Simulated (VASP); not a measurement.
# H14SO6 in VASP: further runs, part 2 of 2

VASP 6.6.1.

## (4) Single point, PBE+D3(BJ)

This run uses another cell than the first one, of 6.84 Å³/atom, 0.926 times its volume.

INCAR reads:

```
  PREC = Accurate
  ENCUT = 520
  EDIFF = 1E-6
  ISMEAR = -1
  SIGMA = 0.02
  LREAL = False
  LASPH = True
  NELM = 120
  ALGO = Normal
  ISIF = 2
  LWAVE = False
  LCHARG = False
  GGA = PE
  IVDW = 12
  NBANDS = 44
  GGA_COMPAT = False
```

KPOINTS reads:

```
Automatic mesh
0
Gamma
  1 1 1
```

POSCAR reads:

```
H14SO6
1.0
    5.2363800000      0.0000000000      0.0000000000
    0.0000000000      5.2363800000      0.0000000000
    0.0000000000      0.0000000000      5.2363800000
O H S
6 14 1
Direct
    0.7759750056      0.0989423991      1.0444429167
    0.4927258908      0.8664764589      0.4635263293
    0.9966809131      1.1290242496      0.5444028126
    0.9095787548      0.6882426409      0.3433478854
    0.1279318919      0.6048453321      0.7453813512
    0.2745599059      0.0899285384      1.0190818848
    0.8672594426      0.2376641879      1.1306857027
    0.8676031915     -0.0536821239      1.1104236133
    0.4038285991      0.9699448856      0.3249764150
    0.3853234486      0.7429751088      0.5366111703
    0.8465008269      1.0840504318      0.6552618412
    1.0384655048      0.9573216611      0.4769707317
    0.7416383074      0.7612319962      0.3761950049
    0.8462716610      0.5627360887      0.2052944973
    0.0111718401      0.6342358652      0.5963852891
    0.1420828893      0.4119639904      0.7150550571
    0.1754265351      0.0640327860      0.8662472930
    0.3753929241      0.2505738697      0.9870559432
    0.4819550911      0.8006103453      0.9416046964
    0.6614875162      0.5262032167      0.7182633804
    0.5782047903      0.5561284704      0.9446793395
```

Potentials or basis: VASP PAW PBE potentials, release 64 (O, H, S).

Launch:

```
$ cat potpaw_PBE.64/O/POTCAR potpaw_PBE.64/H/POTCAR potpaw_PBE.64/S/POTCAR > POTCAR
$ mpirun -np 1 vasp_gam > vasp.out
```

OUTCAR:

```text
PREC = Accurate
   ENCUT = 520
   EDIFF = 1E-6
   ISMEAR = -1
   LREAL = False
   LASPH = True
   NELM = 120
   ISIF = 2
   GGA = PE
   IVDW = 12
 IVDW          = 12

 ion  position               nearest neighbor table
   1  0.776  0.099  0.044-   7 0.98   8 0.99
   2  0.493  0.866  0.464-  10 0.94   9 1.02
   3  0.997  0.129  0.544-  12 0.99  11 1.01
   4  0.910  0.688  0.343-  13 0.97  14 1.03
   5  0.128  0.605  0.745-  15 1.00  16 1.03
   6  0.275  0.090  0.019-  17 0.96  18 1.01
   7  0.867  0.238  0.131-   1 0.98
   8  0.868  0.946  0.110-   1 0.99
   9  0.404  0.970  0.325-   2 1.02
  10  0.385  0.743  0.537-   2 0.94
  11  0.847  0.084  0.655-   3 1.01
  12  0.038  0.957  0.477-   3 0.99
  13  0.742  0.761  0.376-   4 0.97
  14  0.846  0.563  0.205-   4 1.03
  15  0.011  0.634  0.596-   5 1.00
  16  0.142  0.412  0.715-   5 1.03
  17  0.175  0.064  0.866-   6 0.96
  18  0.375  0.251  0.987-   6 1.01
  19  0.482  0.801  0.942-  21 1.38
  20  0.661  0.526  0.718-  21 1.27
  21  0.578  0.556  0.945-  20 1.27  19 1.38

  LATTYP: Found a simple cubic cell.
 ALAT       =     5.2363800000

  Lattice vectors:

 A1 = (   5.2363800000,   0.0000000000,   0.0000000000)
 A2 = (   0.0000000000,   5.2363800000,   0.0000000000)
 A3 = (   0.0000000000,   0.0000000000,   5.2363800000)

Analysis of symmetry for initial positions (statically):
=====================================================================
 Subroutine PRICEL returns:
 Original cell was already a primitive cell.

 Routine SETGRP: Setting up the symmetry group for a
 simple cubic supercell.

 Subroutine GETGRP returns: Found  1 space group operations
 (whereof  1 operations were pure point group operations)
 out of a pool of 48 trial point group operations.

The static configuration has the point symmetry C_1 .

Analysis of symmetry for dynamics (positions and initial velocities):
=====================================================================
 Subroutine PRICEL returns:
 Original cell was already a primitive cell.

 Routine SETGRP: Setting up the symmetry group for a
 simple cubic supercell.

 Subroutine GETGRP returns: Found  1 space group operations
 (whereof  1 operations were pure point group operations)
 out of a pool of 48 trial point group operations.

The dynamic configuration has the point symmetry C_1 .

 Subroutine INISYM returns: Found  1 space group operations
 (whereof  1 operations are pure point group operations),
 and found     1 'primitive' translations

----------------------------------------------------------------------------------------

                                     Primitive cell

  volume of cell :     143.5798

  direct lattice vectors                    reciprocal lattice vectors
     5.236380000  0.000000000  0.000000000     0.190971625  0.000000000  0.000000000
     0.000000000  5.236380000  0.000000000     0.000000000  0.190971625  0.000000000
     0.000000000  0.000000000  5.236380000     0.000000000  0.000000000  0.190971625

  length of vectors
     5.236380000  5.236380000  5.236380000     0.190971625  0.190971625  0.190971625

  position of ions in fractional coordinates (direct lattice)
     0.775975006  0.098942399  0.044442917
     0.492725891  0.866476459  0.463526329
     0.996680913  0.129024250  0.544402813
     0.909578755  0.688242641  0.343347885
     0.127931892  0.604845332  0.745381351
     0.274559906  0.089928538  0.019081885
[... 13 lines left out ...]
     0.661487516  0.526203217  0.718263380
     0.578204790  0.556128470  0.944679339

  ion indices of the primitive-cell ions
   primitive index   ion index
                 1           1
                 2           2
                 3           3
                 4           4
                 5           5
                 6           6
[... 13 lines left out ...]
                20          20
                21          21

----------------------------------------------------------------------------------------

 KPOINTS: Automatic mesh

Automatic generation of k-mesh.
 Grid dimensions read from file:
 generate k-points for:    1    1    1

 Generating k-lattice:

  Cartesian coordinates                     Fractional coordinates (reciprocal lattice)
     0.190971625  0.000000000  0.000000000     1.000000000  0.000000000  0.000000000
     0.000000000  0.190971625  0.000000000     0.000000000  1.000000000  0.000000000
     0.000000000  0.000000000  0.190971625     0.000000000  0.000000000  1.000000000

  Length of vectors
     0.190971625  0.190971625  0.190971625

  Shift w.r.t. Gamma in fractional coordinates (k-lattice)
     0.000000000  0.000000000  0.000000000

 Subroutine IBZKPT returns following result:
 ===========================================

 Found      1 irreducible k-points:

 Following reciprocal coordinates:
            Coordinates               Weight
  0.000000  0.000000  0.000000      1.000000
   k-points           NKPTS =      1   k-points in BZ     NKDIM =      1   number of bands    NBANDS=     44
   number of dos      NEDOS =    301   number of ions     NIONS =     21
   total plane-waves  NPLWV =  64000
   dimension x,y,z NGX =    40 NGY =   40 NGZ =   40
   dimension x,y,z NGXF=    80 NGYF=   80 NGZF=   80
   ions per type =               6  14   1
   NGX,Y,Z   is equivalent  to a cutoff of  12.70, 12.70, 12.70 a.u.
   NGXF,Y,Z  is equivalent  to a cutoff of  25.40, 25.40, 25.40 a.u.
 SYSTEM =  unknown system
   PREC   = accura    normal or accurate (medium, high low for compatibility)
   ISTART =      0    job   : 0-new  1-cont  2-samecut
   ICHARG =      2    charge: 1-file 2-atom 10-const
   ISPIN  =      1    spin polarized calculation?
   LNONCOLLINEAR =      F non collinear calculations
   LSORBIT =      F    spin-orbit coupling
   LASPH  =      T    aspherical Exc in radial PAW
   ENCUT  =  520.0 eV  38.22 Ry    6.18 a.u.   9.74  9.74  9.74*2*pi/ulx,y,z
   NELM   =    120;   NELMIN=  2; NELMDL= -5     # of ELM steps
   EDIFF  = 0.1E-05   stopping-criterion for ELM
   LREAL  =      F    real-space projection
   EDIFFG = 0.1E-04   stopping-criterion for IOM
   NSW    =      0    number of steps for IOM
   IBRION =     -1    ionic relax: 0-MD 1-quasi-New 2-CG
   NFREE  =      0    steps in history (QN), initial steepest desc. (CG)
   ISIF   =      2    stress and relaxation
   ISYM   =      2    0-nonsym 1-usesym 2-fastsym
   POTIM  = 0.5000    time-step for ionic-motion
   TEBEG  =    0.0;   TEEND  =   0.0 temperature during run
   PSTRESS=    0.0 pullay stress
   NELECT =      56.0000    total number of electrons
   NUPDOWN=      -1.0000    fix difference up-down
   EMIN   =  10.00;   EMAX   =-10.00  energy-range for DOS
   EFERMI =   0.00;   METHOD = LEGACY
   ISMEAR =    -1;   SIGMA  =   0.02  broadening in eV -4-tet -1-fermi 0-gaus
   EFERMI_NEDOS =   21; number of points for ismear=-14 and -15
   IALGO  =     38    algorithm
   IMIX   =      4    mixing-type and parameters
     AMIX     =   0.40;   BMIX     =  1.00
     AMIX_MAG =   1.60;   BMIX_MAG =  1.00
  volume/ion in A,a.u.               =       6.84        46.14
  Fermi-wavevector in a.u.,A,eV,Ry     =   1.196115  2.260330 19.465741  1.430692
  Thomas-Fermi vector in A             =   2.332064
   LORBIT       =      0    0 simple, 1 ext, 2 COOP (PROOUT), +10 PAW based schemes
   GGA     = PE    functional components
   LHFCALC =     F    Hartree Fock is set to
   AEXX    =    0.0000 exact exchange contribution
   IVDW    =    12    specifies the selected vdW correction
   LEPSILON=     F    determine dielectric tensor
   LRPA    =     F    only Hartree local field effects (RPA)
 non-spin polarized calculation
  energy-cutoff  :      520.00
  volume of cell :      143.58
 maximum number of plane-waves:      1944
 NGX is ok and might be reduce to    40
   NGX = 19   NGY = 19   NGZ = 19

 number of electron      55.9999998 magnetization

 Free energy of the ion-electron system (eV)
  ---------------------------------------------------
  ext. energy  EPLUGINS =         0.00000000
  ---------------------------------------------------
  free energy    TOTEN  =       -95.25252767 eV

  energy without entropy =      -95.25252767  energy(sigma->0) =      -95.25252767

 E-fermi :   0.7755     XC(G=0):  -8.8475

 val. band max:        0.2967909724   @ k =   0.0000   0.0000   0.0000
 cond. band min:       4.1577924374   @ k =   0.0000   0.0000   0.0000
 fundamental gap:      3.8610014650
 Fermi energy:         0.7755378611

 k-point     1 :       0.0000    0.0000    0.0000
  band No.  band energies     occupation
      1     -20.9345      2.00000
      2     -19.8143      2.00000
      3     -19.6635      2.00000
      4     -19.3816      2.00000
      5     -18.9901      2.00000
      6     -18.6732      2.00000
[... 32 lines left out ...]
     39      10.6781      0.00000
     40      10.9219      0.00000
 [bands above 40 left out]

------------------------ aborting loop because EDIFF is reached ----------------------------------------

 Edisp (eV)   -1.36510

 E8    (eV) :    -0.3128

  FORCE on cell =-STRESS in cart. coord.  units (eV):
  Direction    XX          YY          ZZ          XY          YZ          ZX
  --------------------------------------------------------------------------------------
  -------------------------------------------------------------------------------------
  Total      16.86265     1.99171     8.81105     0.14675    -1.09557     1.94629
  in kB     188.16673    22.22505    98.32061     1.63753   -12.22523    21.71830
  external pressure =      102.90 kB  Pullay stress =        0.00 kB

 VOLUME and BASIS-vectors are now :
 -----------------------------------------------------------------------------
  energy-cutoff  :      520.00
  volume of cell :      143.58
      direct lattice vectors                 reciprocal lattice vectors
     5.236380000  0.000000000  0.000000000     0.190971625  0.000000000  0.000000000
     0.000000000  5.236380000  0.000000000     0.000000000  0.190971625  0.000000000
     0.000000000  0.000000000  5.236380000     0.000000000  0.000000000  0.190971625

 POSITION                                       TOTAL-FORCE (eV/Angst)
 -----------------------------------------------------------------------------------
      4.06330      0.51810      0.23272         0.532143     -0.382243      0.431952
      2.58010      4.53720      2.42720         0.849692      2.779040     -1.804623
      5.21900      0.67562      2.85070        -0.536208     -0.681371      0.954644
      4.76290      3.60390      1.79790         0.715062     -1.494872     -1.894740
      0.66990      3.16720      3.90310        -0.146989     -2.098544     -1.010553
      1.43770      0.47090      0.09992         0.632558      0.256653      0.479800
[... 13 lines left out ...]
      3.46380      2.75540      3.76110         0.550745      0.029979     -1.938529
      3.02770      2.91210      4.94670        -0.256630      0.128063      2.899703
 -----------------------------------------------------------------------------------
    total drift:                               -0.000388     -0.000746      0.000647

  FREE ENERGIE OF THE ION-ELECTRON SYSTEM (eV)
  ---------------------------------------------------
  free  energy   TOTEN  =       -96.6176297564 eV

  energy  without entropy=      -96.6176297564  energy(sigma->0) =      -96.61762976
```

Run time: 16 s. Hardware: 1 thread of Intel Xeon Platinum 8488C (Sapphire Rapids), shared host; peak memory 0.26 GiB.

What came out:

```yaml
Free_energy: -96.6176 eV
Pressure: 10.3 GPa
Largest_force: 3.421 eV/Å
Band_gap_on_the_k_mesh: 3.86 eV
Dispersion_energy_per_atom: -0.065 eV
```

Forces on the atoms (eV/Å):
```
O    0.532 -0.382  0.432
O    0.850  2.779 -1.805
O   -0.536 -0.681  0.955
O    0.715 -1.495 -1.895
O   -0.147 -2.099 -1.011
O    0.633  0.257  0.480
H   -0.096 -0.552 -0.230
H   -0.265  0.450 -0.337
H    0.413 -0.920  0.667
H   -2.044 -1.388  1.058
H    0.640  0.616 -0.336
H    0.024  0.927 -0.198
H   -1.496  0.803  0.665
H    0.751  0.921  0.427
H    0.342 -0.178  0.353
H   -0.035  1.657  0.443
H   -0.367 -0.193 -0.514
H   -0.285 -0.527  0.158
H    0.079 -0.153 -0.274
H    0.551  0.030 -1.939
S   -0.257  0.128  2.900
```

Stress tensor (GPa, compression positive):
```
18.82  0.16  2.17
 0.16  2.22 -1.22
 2.17 -1.22  9.83
```

Levels at points of the mesh, in eV from the valence-band top:
```tsv
k point	band 26	band 27	band 28	band 29	band 30	band 31
(0.00, 0.00, 0.00)	-1.54	-0.76	0.00	3.86	5.46	6.97
```

Caveat: the k points lie up to 1.20 Å⁻¹ apart.

## (5) The runs side by side

```tsv
cell	gap on the mesh (eV)	pressure (GPa)	largest force (eV/Å)
a = 5.373 Å, 21 atoms	4.29	11.4	1.82
a = 5.418 Å, 21 atoms	4.09	8.0	2.96
a = 5.236 Å, 21 atoms	3.86	10.3	3.42
```

Alike in all rows: task single point; level PBE+D3(BJ); potentials or basis VASP PAW PBE potentials, release 64 (O, H, S); no spin polarisation; k mesh 1 × 1 × 1; cutoff (eV) 520; smearing fermi-dirac 0.02 eV.

Caveats: all runs use coarse meshes.

Total energies depend on the potentials used, so only differences within one code and one set of settings carry meaning.
